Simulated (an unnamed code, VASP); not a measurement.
**One calculation of RbTaAs2, two programs**

```
Rb Ta As
1.0
     5.26488    0.00000    0.00000
    -2.63244    4.55952    0.00000
     0.00000    0.00000    5.95009
Rb Ta As
1 1 2
Direct
  0.00000 0.00000 0.00000
  0.00000 0.00000 0.50000
  0.33333 0.66667 0.00000
  0.66667 0.33333 0.00000
```

Alike in both runs: task relaxation of cell and atoms; functional PBE; k mesh 12 × 12 × 8; occupations gaussian, width 0.1 eV; no spin polarisation.

|  | VASP | unnamed code |
| --- | --- | --- |
| version | VASP 6.6.1 | unnamed code |
| potentials or method | VASP PAW PBE potentials, release 64 (Rb_sv, Ta_sv_GW, As_d) | scalar-relativistic, plane waves, PAW |
| plane-wave cutoff (eV) | 510 | 420 |
| valence electrons in the cell | 52 | 52 |

The unnamed code gave:

```
gap on the k mesh at the Fermi level, each at its own relaxed structure (eV)  : none
relaxed volume (Å³/atom)                                                      : 35.24
relaxed length of the cell vector where the two differ most in proportion (Å) : 5.259
```

Task: Estimate VASP's values.

Result: gap on the k mesh at the Fermi level, each at its own relaxed structure (eV): none; relaxed volume (Å³/atom): 35.27; relaxed length of the cell vector where the two differ most in proportion (Å): 5.263.

A gap of «none» marks a metal or a gap that the smearing closes.

Neither program's run includes spin-orbit coupling.

How long it took:

- unnamed code: 75 s of wall time on 1 thread of an AMD EPYC 7R13 (Zen 3), started by `dft run input.yaml --threads 1 --pin off --max-ram 2048MiB --backend cpu --events-out ev --progress --plain --runs-dir out`.

Each run was timed once on a host shared with other jobs, which can slow it. The unnamed code's time covers its whole relaxation, of 5 steps. The unnamed code was a development build.
